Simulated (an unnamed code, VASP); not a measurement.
## One calculation of Y, two programs

```xyz
2
Lattice="3.6534 0.0000 0.0000 -1.8267 3.1639 0.0000 0.0000 0.0000 5.6948" Properties=species:S:1:pos:R:3 pbc="T T T"
Y     0.0000    2.1093    1.4237
Y     1.8267    1.0546    4.2711
```

Alike in both runs: functional PBE; k mesh 14 × 14 × 8; occupations fermi-dirac, width 0.08 eV; no spin polarisation.

The unnamed code relaxed the structure, and its values are those at the end. VASP's run is a single point on that final structure, the one shown.

```csv
,VASP,unnamed code
version,VASP 6.6.1,unnamed code
potentials or method,"VASP PAW PBE potentials, release 64 (Y_sv)","PAW with the unnamed code's default frozen-core files, scalar-relativistic"
plane-wave cutoff (eV),520,420
valence electrons in the cell,22,22
```

The unnamed code gave:

```
pressure (GPa) : 0.0
```

Which values does VASP return?

Pressure (GPa): -0.1.
